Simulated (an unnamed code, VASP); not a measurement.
## Ag: VASP beside the unnamed code

File INCAR:

```
SYSTEM = Ag
ALGO = Normal ; DIPOL = 0.5 0.5 0.500
EDIFF = 1E-6 ; ENCUT = 520
GGA = PS ; IDIPOL = 3
ISIF = 2 ; ISMEAR = 0
LASPH = .TRUE. ; LCHARG = .FALSE.
LDIPOL = .TRUE. ; LREAL = .FALSE.
LWAVE = .FALSE. ; NBANDS = 48
NELM = 100 ; PREC = Accurate
SIGMA = 0.1
```

The input KPOINTS:

```
k-points
0
G
  12 12 1
  0 0 0
```

POSCAR

```
Ag
1.0
    2.8687411796      0.0000000000      0.0000000000
   -1.4343705898      2.4844027385      0.0000000000
    0.0000000000      0.0000000000     24.0393450970
Ag
7
Direct
    0.0000000000      0.0000000000      0.2079923550
    0.6666666667      0.3333333333      0.3052488180
    0.3333333333      0.6666666667      0.4025052810
    0.6666666667      0.3333333333      0.5000000000
    0.3333333333      0.6666666667      0.5972564630
    0.0000000000      0.0000000000      0.6945129259
    0.3333333333      0.6666666667      0.7920076450
```

Input for the unnamed code:

```yaml
crystal:
  lattice:
    - [2.8687411796, 0.0, 0.0]
    - [-1.4343705898, 2.4844027385, 0.0]
    - [0.0, 0.0, 24.039345097]
  atoms:
    - { symbol: Ag, position: [0.0, 0.0, 0.207992355] }
    - { symbol: Ag, position: [0.6666666667, 0.3333333333, 0.305248818] }
    - { symbol: Ag, position: [0.3333333333, 0.6666666667, 0.402505281] }
    - { symbol: Ag, position: [0.6666666667, 0.3333333333, 0.5] }
    - { symbol: Ag, position: [0.3333333333, 0.6666666667, 0.597256463] }
    - { symbol: Ag, position: [0.0, 0.0, 0.6945129259] }
    - { symbol: Ag, position: [0.3333333333, 0.6666666667, 0.792007645] }
basis:
  ecutwfc: 420
kpoints:
  mp_grid: { grid: [12, 12, 1] }
hamiltonian:
  xc: pbesol
scf:
  occupations: { method: gaussian, width: 0.1 }
output:
  forces: true
  stress: true
  eigenvalues: true
  write_density: true
  write_potential: true
  elf: true
  volumetric_format: npy
efield:
  axis: 3
  dipole_correction: true
  ramp_width: 0.04
```

Alike in both runs: task single point; functional PBEsol; k mesh 12 × 12 × 1; occupations gaussian, width 0.1 eV; no spin polarisation.

|  | VASP | unnamed code |
| --- | --- | --- |
| version | VASP 6.6.1 | unnamed code |
| potentials or method | VASP PAW PBE potentials, release 64 (Ag) | scalar-relativistic, plane waves, PAW |
| plane-wave cutoff (eV) | 520 | 420 |
| valence electrons in the cell | 77 | 133 |

```tsv
	VASP	unnamed code	unnamed code less VASP
gap on the k mesh at the Fermi level (eV)	none	none	-
rms of the force components (eV/Å)	0.016	0.015	-0.0009
```

VASP's potentials were made for PBE, not for PBEsol. Atom by atom the forces differ by 0.002 eV/Å (rms over components). A gap of «none» marks a metal or a gap that the smearing closes. VASP's potentials hold 77 valence electrons a cell and the unnamed code's 133, so a difference there can come from the potentials and not from the codes. The unnamed code's warnings: vacuum density over bound, xc potential rough in thin density.

How long it took:

- unnamed code: 28 s of wall time on 1 thread of an AMD EPYC 7R43 (Zen 3), started by `dft run input.yaml --threads 1 --pin off --max-ram 2560MiB --backend cpu --events-out ev --progress --plain --runs-dir out`.

Each time is that of a single run on a host shared with other jobs, which can slow it. A time includes anything else that the run computed. The unnamed code was a development build. These times show the scale of the cost.
